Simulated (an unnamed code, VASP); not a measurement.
## AlRuC4N4 in VASP and in the unnamed code

File INCAR:

```
PREC = Accurate ; ENCUT = 520
EDIFF = 1E-6 ; ISMEAR = 0
SIGMA = 0.1 ; LREAL = F
LASPH = T ; NELM = 150
ALGO = Normal ; ISIF = 2
LWAVE = F ; LCHARG = T
ISPIN = 2 ; MAGMOM = 0 1 0 0 0 0 0 0 0 0
LORBIT = 11 ; LMAXMIX = 4
GGA = PE ; LELF = T
LVHAR = T ; NBANDS = 42
```

KPOINTS

```
Automatic mesh
0
Gamma
  4 4 4
```

The input POSCAR:

```
AlRuC4N4
1.0
    5.8081437100      0.0000000000      0.0000000000
    0.0000000000      5.8081437100      0.0000000000
    0.0000000000      0.0000000000      5.8081437100
Al Ru C N
1 1 4 4
Direct
    0.0000000000      0.0000000000      0.0000000000
    0.5000000000      0.5000000000      0.5000000000
    0.1863817100      0.1863817100      0.1863817100
    0.1863817100      0.8136182900      0.8136182900
    0.8136182900      0.1863817100      0.8136182900
    0.8136182900      0.8136182900      0.1863817100
    0.3026839000      0.3026839000      0.3026839000
    0.3026839000      0.6973161000      0.6973161000
    0.6973161000      0.3026839000      0.6973161000
    0.6973161000      0.6973161000      0.3026839000
```

Input for the unnamed code:

```yaml
crystal:
  lattice:
    - [5.80814371, 0.0, 0.0]
    - [0.0, 5.80814371, 0.0]
    - [0.0, 0.0, 5.80814371]
  atoms:
    - { symbol: Al, position: [0.0, 0.0, 0.0] }
    - { symbol: Ru, position: [0.5, 0.5, 0.5], spin: 1.0 }
    - { symbol: C, position: [0.18638171, 0.18638171, 0.18638171] }
    - { symbol: C, position: [0.18638171, 0.81361829, 0.81361829] }
    - { symbol: C, position: [0.81361829, 0.18638171, 0.81361829] }
    - { symbol: C, position: [0.81361829, 0.81361829, 0.18638171] }
    - { symbol: "N", position: [0.3026839, 0.3026839, 0.3026839] }
    - { symbol: "N", position: [0.3026839, 0.6973161, 0.6973161] }
    - { symbol: "N", position: [0.6973161, 0.3026839, 0.6973161] }
    - { symbol: "N", position: [0.6973161, 0.6973161, 0.3026839] }
basis:
  ecutwfc: 420
kpoints:
  mp_grid: { grid: [4, 4, 4] }
hamiltonian:
  xc: pbe
scf:
  occupations: { method: gaussian, width: 0.1 }
  lower_state_search: "off"
output:
  forces: true
  stress: true
  eigenvalues: true
  populations: true
magnetization:
  spin_polarized: true
```

Alike in both runs: task single point; functional PBE; k mesh 4 × 4 × 4; occupations gaussian, width 0.1 eV; collinear spin.

|  | VASP | unnamed code |
| --- | --- | --- |
| version | VASP 6.6.1 | unnamed code |
| potentials or method | VASP PAW PBE potentials, release 64 (Al, Ru_pv, C, N) | scalar-relativistic, plane waves, PAW |
| plane-wave cutoff (eV) | 520 | 420 |
| valence electrons in the cell | 53 | 55 |

VASP gave:

* gap on the k mesh at the Fermi level (eV): 0.53
* least direct gap on the mesh (eV): 0.92
* pressure (GPa): 5.2
* rms of the force components (eV/Å): 0.328
* net moment per atom (μB): 0.30
* size of the moment on the site where the two differ most (μB): 1.88

Task: Estimate the unnamed code's values.

Result: gap on the k mesh at the Fermi level (eV): 0.53; least direct gap on the mesh (eV): 0.92; pressure (GPa): 5.0; rms of the force components (eV/Å): 0.443; net moment per atom (μB): 0.30; size of the moment on the site where the two differ most (μB): 1.36.

Site moments also hang on the region over which each program counts them. Atom by atom the forces differ by 0.199 eV/Å (rms over components). VASP's potentials hold 53 valence electrons a cell and the unnamed code's 55, so a difference there can come from the potentials and not from the codes.

Noted on VASP's run: the standard files for N, O and F lose accuracy on very short bonds.

Cost of the runs:

|  | VASP | unnamed code |
| --- | --- | --- |
| wall time | not given | 6.9 s |
| run on | 1 core | 1 thread |
| processor | Intel Xeon Platinum 8259CL (Skylake/Cascade Lake) | AMD EPYC 9R45 (Zen 5) |
| launch command | `mpirun -np 1 vasp_std > vasp.out` | `dft run input.yaml --threads 1 --pin off --max-ram 2560MiB --backend cpu --events-out ev --progress --plain --runs-dir out` |

Each time is that of a single run on a shared host, so it is rough. A time includes anything else that the run computed. The unnamed code was a development build. These times show the scale of the cost.
